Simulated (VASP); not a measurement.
# Na4H in VASP: further runs

Runs on Na4H. Level: PBE. Tasks: single point.

Everything below comes from runs of VASP 6.6.1. Logs are shortened: lines on timing, memory, paths and dates and some standing lists are left out, and cuts for length are marked.

### Step 1. The cell of the first run

The cell holds a slab with vacuum, 10 atoms: a = 7.267 Å, b = 7.267 Å, c = 20.967 Å, α = 90.00°, β = 90.00°, γ = 109.47°.

### Step 2. Single point, PBE

File INCAR:

```
PREC     = Accurate       # precision mode
ENCUT    = 520            # plane-wave cutoff, eV
EDIFF    = 1E-7           # SCF threshold, eV
ISMEAR   = 0              # smearing method
SIGMA    = 0.1            # smearing width, eV
LREAL    = F              # projectors in reciprocal space
LASPH    = T              # aspherical terms in the spheres
NELM     = 60             # most SCF steps
ALGO     = Normal         # electronic algorithm
ISIF     = 2              # what is computed and relaxed
LWAVE    = F              # write WAVECAR
LCHARG   = F              # write CHGCAR
LDIPOL   = T            
IDIPOL   = 3            
DIPOL    = 0.5 0.5 0.283
GGA      = PE             # functional
NBANDS   = 40             # bands
```

File KPOINTS:

```
regular mesh
0
Gamma
  4 4 1
```

File POSCAR:

```
Na4H
1.0
    7.2665057608      0.0000000000      0.0000000000
   -2.4221685869      6.8509273320      0.0000000000
    0.0000000000      0.0000000000     20.9665385532
Na H
8 2
Direct
    0.2500000000      0.2500000000      0.1907801800
    0.2500000000      0.7500000000      0.1907801800
    0.7500000000      0.2500000000      0.1907801800
    0.7500000000      0.7500000000      0.1907801800
    0.0000000000      0.0000000000      0.3322693699
    0.0000000000      0.5000000000      0.3322693699
    0.5000000000      0.0000000000      0.3322693699
    0.5000000000      0.5000000000      0.3322693699
   -0.0516066473      0.7500000000      0.3689945545
    0.0516066473      0.7500000000      0.3689945545
```

Potentials or basis: VASP PAW PBE potentials, release 64 (Na_pv, H).

Run with:

```sh
$ cat potpaw_PBE.64/Na_pv/POTCAR potpaw_PBE.64/H/POTCAR > POTCAR
$ mpirun -np 1 vasp_std > vasp.out
```

OUTCAR:

```text
PREC = Accurate
   ENCUT = 520
   EDIFF = 1E-7
   ISMEAR = 0
   LREAL = F
   LASPH = T
   NELM = 60
   ISIF = 2
   GGA = PE

 ion  position               nearest neighbor table
   1  0.250  0.250  0.191-
   2  0.250  0.750  0.191-
   3  0.750  0.250  0.191-
   4  0.750  0.750  0.191-
   5  0.000  0.000  0.332-
   6  0.000  0.500  0.332-
   7  0.500  0.000  0.332-
   8  0.500  0.500  0.332-
   9  0.948  0.750  0.369-  10 0.75
  10  0.052  0.750  0.369-   9 0.75

  LATTYP: Found a base centered orthorhombic cell.
 ALAT       =     8.3906381142
 B/A-ratio  =     1.4142135624
 C/A-ratio  =     2.4988014342

  Lattice vectors:

 A1 = (   7.2665057608,   0.0000000000,   0.0000000000)
 A2 = (  -2.4221685869,   6.8509273320,   0.0000000000)
 A3 = (   0.0000000000,   0.0000000000,  20.9665385532)

Analysis of symmetry for initial positions (statically):
=====================================================================
 Subroutine PRICEL returns:
 Original cell was already a primitive cell.

 Routine SETGRP: Setting up the symmetry group for a
 base centered orthorhombic supercell.

 Subroutine GETGRP returns: Found  2 space group operations
 (whereof  1 operations were pure point group operations)
 out of a pool of  8 trial point group operations.

The static configuration has the point symmetry C_1 .
 The point group associated with its full space group is C_2 .

Analysis of symmetry for dynamics (positions and initial velocities):
=====================================================================
 Subroutine PRICEL returns:
 Original cell was already a primitive cell.

 Routine SETGRP: Setting up the symmetry group for a
 base centered orthorhombic supercell.

 Subroutine GETGRP returns: Found  2 space group operations
 (whereof  1 operations were pure point group operations)
 out of a pool of  8 trial point group operations.

The dynamic configuration has the point symmetry C_1 .
 The point group associated with its full space group is C_2 .

 Subroutine INISYM returns: Found  2 space group operations
 (whereof  1 operations are pure point group operations),
 and found     1 'primitive' translations

[... 106 lines left out ...]
   NELECT =      58.0000    total number of electrons
   NUPDOWN=      -1.0000    fix difference up-down
   EMIN   =  10.00;   EMAX   =-10.00  energy-range for DOS
   EFERMI =   0.00;   METHOD = LEGACY
   ISMEAR =     0;   SIGMA  =   0.10  broadening in eV -4-tet -1-fermi 0-gaus
   EFERMI_NEDOS =   21; number of points for ismear=-14 and -15
   IALGO  =     38    algorithm
   IMIX   =      4    mixing-type and parameters
     AMIX     =   0.40;   BMIX     =  1.00
     AMIX_MAG =   1.60;   BMIX_MAG =  1.00
  volume/ion in A,a.u.               =     104.38       704.37
  Fermi-wavevector in a.u.,A,eV,Ry     =   0.624717  1.180545  5.309970  0.390272
  Thomas-Fermi vector in A             =   1.685372
   LORBIT       =      0    0 simple, 1 ext, 2 COOP (PROOUT), +10 PAW based schemes
   GGA     = PE    functional components
   LHFCALC =     F    Hartree Fock is set to
   AEXX    =    0.0000 exact exchange contribution
   IVDW    =     0    specifies the selected vdW correction
   LEPSILON=     F    determine dielectric tensor
   LRPA    =     F    only Hartree local field effects (RPA)
 non-spin polarized calculation
 Gauss-broadening in eV      SIGMA  =   0.10
  energy-cutoff  :      520.00
  volume of cell :     1043.76
 maximum number of plane-waves:     28122
   NGX = 27   NGY = 27   NGZ = 77

 dipolmoment           0.000000      0.000000      0.068781 electrons x Angstroem

 number of electron      57.9999950 magnetization

 dipolmoment           0.000000      0.000000     -0.037725 electrons x Angstroem

 Free energy of the ion-electron system (eV)
  ---------------------------------------------------
  ext. energy  EPLUGINS =         0.00000000
  ---------------------------------------------------
  free energy    TOTEN  =       -15.11713570 eV

  energy without entropy =      -15.09683173  energy(sigma->0) =      -15.10698372

 E-fermi :  -1.8251     XC(G=0):  -2.5997

 val. band max:       -1.8835840092   @ k =   0.0000   0.5000   0.0000
 cond. band min:      -1.8154225190   @ k =   0.0000   0.0000   0.0000
 fundamental gap:      0.0681614902
 Fermi energy:        -1.8251235875

 k-point     1 :       0.0000    0.0000    0.0000
  band No.  band energies     occupation
      1     -27.2564      2.00000
      2     -27.2185      2.00000
      3     -27.1992      2.00000
      4     -27.1905      2.00000
      5     -27.1803      2.00000
      6     -27.1774      2.00000
[... 419 lines left out ...]
     39       1.4232      0.00000
     40       1.4259      0.00000

------------------------ aborting loop because EDIFF is reached ----------------------------------------

 vacuum level on the upper side and lower side of the slab       (xc-potential included)        -0.073         0.055

  FORCE on cell =-STRESS in cart. coord.  units (eV):
  Direction    XX          YY          ZZ          XY          YZ          ZX
  --------------------------------------------------------------------------------------
  -------------------------------------------------------------------------------------
  Total        1.1314994      1.7463253      0.4272825     -0.8755341      0.0000000      0.0000000
  in kB        1.7368534      2.6806123      0.6558794     -1.3439463      0.0000000      0.0000000
  external PRESSURE =       1.6911150 kB  Pullay stress =       0.0000000 kB

 VOLUME and BASIS-vectors are now :
 -----------------------------------------------------------------------------
  energy-cutoff  :      520.00
  volume of cell :     1043.76
      direct lattice vectors                 reciprocal lattice vectors
     7.266505761  0.000000000  0.000000000     0.137617726  0.048655214  0.000000000
    -2.422168587  6.850927332  0.000000000     0.000000000  0.145965641  0.000000000
     0.000000000  0.000000000 20.966538553     0.000000000  0.000000000  0.047695045

 POSITION                                       TOTAL-FORCE (eV/Angst)
 -----------------------------------------------------------------------------------
      1.21108      1.71273      4.00000         0.000876     -0.002799      0.036698
      0.00000      5.13820      4.00000         0.016683      0.004710      0.009682
      4.84434      1.71273      4.00000        -0.000876      0.002799      0.036698
      3.63325      5.13820      4.00000        -0.016683     -0.004710      0.009682
      0.00000      0.00000      6.96654        -0.248503      1.039204     -0.514039
     -1.21108      3.42546      6.96654         0.248503     -1.039204     -0.514039
      3.63325      0.00000      6.96654         0.100352      0.021896     -0.020191
      2.42217      3.42546      6.96654        -0.100352     -0.021896     -0.020191
      5.07488      5.13820      7.73654        -0.890191     -0.667925      0.487850
     -1.44163      5.13820      7.73654         0.890191      0.667925      0.487850
 -----------------------------------------------------------------------------------
    total drift:                               -0.000000     -0.000000     -0.005901

  FREE ENERGIE OF THE ION-ELECTRON SYSTEM (eV)
  ---------------------------------------------------
  free  energy   TOTEN  =       -15.1171357006 eV

  energy  without entropy=      -15.0968317302  energy(sigma->0) =      -15.10698372

 vacuum level on the upper side and lower side of the slab         0.949         1.043
```

OSZICAR:

```text
N       E                     dE             d eps       ncg     rms          rms(c)
DAV:   1     0.365327396209E+03    0.36533E+03   -0.26970E+04  1088   0.104E+03
DAV:   2     0.399463798405E+01   -0.36133E+03   -0.35771E+03   888   0.332E+02
DAV:   3    -0.156629129490E+02   -0.19658E+02   -0.19544E+02   944   0.881E+01
[... 15 lines left out ...]
DAV:  19    -0.151171240950E+02   -0.24051E-04   -0.79568E-07   648   0.157E-03    0.346E-04
DAV:  20    -0.151171314147E+02   -0.73198E-05   -0.16535E-07   640   0.849E-04    0.316E-04
DAV:  21    -0.151171352573E+02   -0.38425E-05   -0.15108E-07   632   0.731E-04    0.995E-05
DAV:  22    -0.151171356345E+02   -0.37725E-06   -0.15033E-08   664   0.332E-04    0.574E-05
DAV:  23    -0.151171357006E+02   -0.66126E-07   -0.52723E-09   608   0.170E-04
   1 F= -.15117136E+02 E0= -.15106984E+02  d E =-.203040E-01
```

Run time: 7.6 min. Hardware: 1 thread of Intel Xeon 6975P-C (Granite Rapids), shared host; peak memory 1 GiB.

What came out:

```
Free energy            : -15.1171 eV
Largest force          : 1.215 eV/Å
Band gap on the k mesh : zero (bands 29 and 30 overlap by 0.60 eV)
```

Forces in eV/Å, atoms in the order of the input:
```
Na   0.001 -0.003  0.037
Na   0.017  0.005  0.010
Na  -0.001  0.003  0.037
Na  -0.017 -0.005  0.010
Na  -0.249  1.039 -0.514
Na   0.249 -1.039 -0.514
Na   0.100  0.022 -0.020
Na  -0.100 -0.022 -0.020
H   -0.890 -0.668  0.488
H    0.890  0.668  0.488
```

### Step 3. Single point, PBE

File INCAR:

```
SYSTEM = Na4H
PREC = Accurate ; ENCUT = 520
EDIFF = 1E-7 ; ISMEAR = 0
SIGMA = 0.1 ; LREAL = .False.
LASPH = .True. ; NELM = 80
ALGO = Normal ; ISIF = 2
LWAVE = .False. ; LCHARG = .False.
LDIPOL = .True. ; IDIPOL = 3
DIPOL = 0.5 0.5 0.289 ; GGA = PE
NBANDS = 40
```

File KPOINTS:

```
regular mesh
0
Gamma
  4 4 1
  0 0 0
```

POSCAR, as its differences from that of step 2:

```diff
@@ -16,3 +16,3 @@
     0.5000000000      0.5000000000      0.3322693699
-   -0.0516066473      0.7500000000      0.3689945545
-    0.0516066473      0.7500000000      0.3689945545
+   -0.0516066473      0.7500000000      0.3995193833
+    0.0516066473      0.7500000000      0.3995193833
```

Potentials or basis: VASP PAW PBE potentials, release 64 (Na_pv, H).

Run with:

```sh
$ cat potpaw_PBE.64/Na_pv/POTCAR potpaw_PBE.64/H/POTCAR > POTCAR
$ mpirun -np 1 vasp_std > vasp.out
```

OUTCAR:

```text
SYSTEM = Na4H
   PREC = Accurate
   ENCUT = 520
   EDIFF = 1E-7
   ISMEAR = 0
   LREAL = .False.
   LASPH = .True.
   NELM = 80
   ISIF = 2
   GGA = PE

 ion  position               nearest neighbor table
   1  0.250  0.250  0.191-
   2  0.250  0.750  0.191-
   3  0.750  0.250  0.191-
   4  0.750  0.750  0.191-
   5  0.000  0.000  0.332-
   6  0.000  0.500  0.332-
[... 642 lines left out ...]
  Total        0.3638624     -0.5132294      0.3729382     -0.3727741      0.0000000      0.0000000
  in kB        0.5585294     -0.7878080      0.5724608     -0.5722089      0.0000000      0.0000000
  external PRESSURE =       0.1143941 kB  Pullay stress =       0.0000000 kB

 VOLUME and BASIS-vectors are now :
 -----------------------------------------------------------------------------
  energy-cutoff  :      520.00
  volume of cell :     1043.76
      direct lattice vectors                 reciprocal lattice vectors
     7.266505761  0.000000000  0.000000000     0.137617726  0.048655214  0.000000000
    -2.422168587  6.850927332  0.000000000     0.000000000  0.145965641  0.000000000
     0.000000000  0.000000000 20.966538553     0.000000000  0.000000000  0.047695045

 POSITION                                       TOTAL-FORCE (eV/Angst)
 -----------------------------------------------------------------------------------
      1.21108      1.71273      4.00000         0.004263      0.001999      0.026099
      0.00000      5.13820      4.00000         0.012075      0.001142      0.020899
      4.84434      1.71273      4.00000        -0.004263     -0.001999      0.026099
      3.63325      5.13820      4.00000        -0.012075     -0.001142      0.020899
      0.00000      0.00000      6.96654        -0.089451      0.312025     -0.266560
     -1.21108      3.42546      6.96654         0.089451     -0.312025     -0.266560
      3.63325      0.00000      6.96654         0.093159      0.022200     -0.028700
      2.42217      3.42546      6.96654        -0.093159     -0.022200     -0.028700
      5.07488      5.13820      8.37654        -0.564284     -0.202682      0.248262
     -1.44163      5.13820      8.37654         0.564284      0.202682      0.248262
 -----------------------------------------------------------------------------------
    total drift:                               -0.000000     -0.000000     -0.006143

  FREE ENERGIE OF THE ION-ELECTRON SYSTEM (eV)
  ---------------------------------------------------
  free  energy   TOTEN  =       -15.5954614542 eV

  energy  without entropy=      -15.5729864566  energy(sigma->0) =      -15.58422396

 vacuum level on the upper side and lower side of the slab         0.865         1.051
```

stdout:

```text
POSCAR found type information on POSCAR NaH
 POSCAR found :  2 types and      10 ions
 scaLAPACK will be used
 LDA part: xc-table for (Slater+PW92), standard interpolation
 POSCAR, INCAR and KPOINTS ok, starting setup
 FFT: planning ... GRIDC
 FFT: planning ... GRID_SOFT
 FFT: planning ... GRID
 WAVECAR not read
 entering main loop
```

It took 7.9 min on 1 thread of Intel Xeon 6975P-C (Granite Rapids), shared host; peak memory 1.1 GiB.

What came out:

```
Free energy            : -15.5955 eV
Largest force          : 0.649 eV/Å
Band gap on the k mesh : zero (bands 29 and 30 overlap by 0.62 eV)
```

Forces in eV/Å, atoms in the order of the input:
```
Na   0.004  0.002  0.026
Na   0.012  0.001  0.021
Na  -0.004 -0.002  0.026
Na  -0.012 -0.001  0.021
Na  -0.089  0.312 -0.267
Na   0.089 -0.312 -0.267
Na   0.093  0.022 -0.029
Na  -0.093 -0.022 -0.029
H   -0.564 -0.203  0.248
H    0.564  0.203  0.248
```

Levels at points of the mesh, in eV from the Fermi level:
```
           k point  band 26  band 27  band 28  band 29  band 30  band 31  band 32  band 33
(0.00, 0.00, 0.00)    -2.71    -1.00     0.13     0.35     0.39     0.40     0.78     1.23
(0.50, 0.00, 0.00)    -2.01    -1.87    -0.53    -0.13     0.07     0.26     1.22     1.41
(0.00, 0.50, 0.00)    -1.99    -1.87    -0.44    -0.12    -0.06     0.25     1.13     1.34
(0.50, 0.50, 0.00)    -1.75    -1.62    -0.73    -0.59    -0.26     0.18     0.71     1.14
```

(Part 1 of 2 ends here.)

The gap in the log of VASP goes by the Fermi energy; the results here count the filled bands.